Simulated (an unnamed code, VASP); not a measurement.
## TaIn2 in VASP and in the unnamed code

```
CELL_PARAMETERS angstrom
0.00000 3.17059 3.17059
3.17059 0.00000 3.17059
3.17059 3.17059 0.00000
ATOMIC_POSITIONS crystal
Ta 0.00000 0.00000 0.00000
In 0.25000 0.25000 0.25000
In 0.75000 0.75000 0.75000
```

Alike in both runs: task relaxation of cell and atoms; functional PBE; k mesh 6 × 6 × 6; occupations gaussian, width 0.1 eV; no spin polarisation.

|  | VASP | unnamed code |
| --- | --- | --- |
| version | VASP 6.6.1 | unnamed code |
| potentials or method | VASP PAW PBE potentials, release 64 (Ta_pv, In_d), cutoff 600 eV | scalar-relativistic, plane waves, PAW |
| valence electrons in the cell | 37 | 39 |

```tsv
	VASP	unnamed code	unnamed code less VASP
gap on the k mesh at the Fermi level, each at its own relaxed structure (eV)	none	none	-
relaxed volume (Å³/atom)	25.47	25.44	-0.029
relaxed cell length with the largest relative difference (Å)	4.763	4.761	-0.0018
```

A gap of «none» marks a metal or a gap that the smearing closes. VASP's potentials hold 37 valence electrons a cell and the unnamed code's 39, so a difference there can come from the potentials and not from the codes.

Spin-orbit coupling is off throughout. Noted on VASP's run: the volume moved by over 15 %.

Run times:

|  | VASP | unnamed code |
| --- | --- | --- |
| wall time | not given | 8.4 s |
| run on | 1 core | 1 thread |
| processor | Intel Xeon 6975P-C (Granite Rapids) | Arm Neoverse V2 |
| launch command | `mpirun -np 1 vasp_std > vasp.out` | `dft run input.yaml --threads 1 --pin off --max-ram 2560MiB --backend cpu --events-out ev --progress --plain --runs-dir out` |

Each run was timed once on a shared host, so it is rough. The unnamed code's time covers its whole relaxation, of 5 steps. The unnamed code was a development build. These times show the scale of the cost.
